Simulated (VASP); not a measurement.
CoO:

```
Co O
1.0
     1.50547    0.86918    2.43993
    -1.50547    0.86918    2.43993
     0.00000   -1.73837    2.43993
Co O
1 1
Cartesian
  0.0000 0.0000 0.0000
  0.0000 0.0000 3.6599
```

* Program: VASP 6.6.1
* Task: relaxation of cell and atoms
* Functional: r2SCAN
* Potentials or basis: VASP PAW PBE potentials, release 64 (Co, O)
* Cutoff: 600 eV
* k mesh: 12 × 12 × 12
* Occupations: gaussian, width 0.02 eV
* Spin: no spin polarisation

At the start: pressure -24.9 GPa; volume 9.58 Å³/atom.

Problem. How do energy, volume and symmetry change on relaxing?

Solution. Over 7 steps the energy falls by 105.1 meV/atom and the volume is 8.39 Å³/atom (-12.4 %); space group Fm-3m (No. 225, to 0.1 Å) before and after.

The path:
```csv
step,energy change (eV),largest force (eV/Å),pressure (GPa),volume (Å³)
1,0.0000,0.0000,-24.87,19.16
2,-0.0901,0.0000,28.88,15.32
3,-0.2100,0.0000,-0.35,16.80
4,-0.2100,0.0000,0.24,16.75
5,-0.2101,0.0000,-0.08,16.78
6,-0.2101,0.0000,-0.39,16.80
7,-0.2102,0.0000,-0.16,16.78
```

Final structure:
```
Co O
1.0
     1.43690    0.82959    2.34652
    -1.43690    0.82959    2.34652
     0.00000   -1.65919    2.34652
Co O
1 1
Direct
  0.00000 0.00000 0.00000
  0.50000 0.50000 0.50000
```

Caveat: the PAW data sets were made with another functional, which shifts forces and pressure a little; an odd number of electrons without spin polarisation forces a metal; a magnetic or distorted state may lie lower; the run has no spin polarisation.

The r2SCAN cell relaxation behind this (2 atoms in its input) took 6.4 min on one MPI rank of Intel Xeon Platinum 8488C (Sapphire Rapids). Command: `mpirun -np 1 vasp_std > vasp.out`. The host was shared with other jobs.
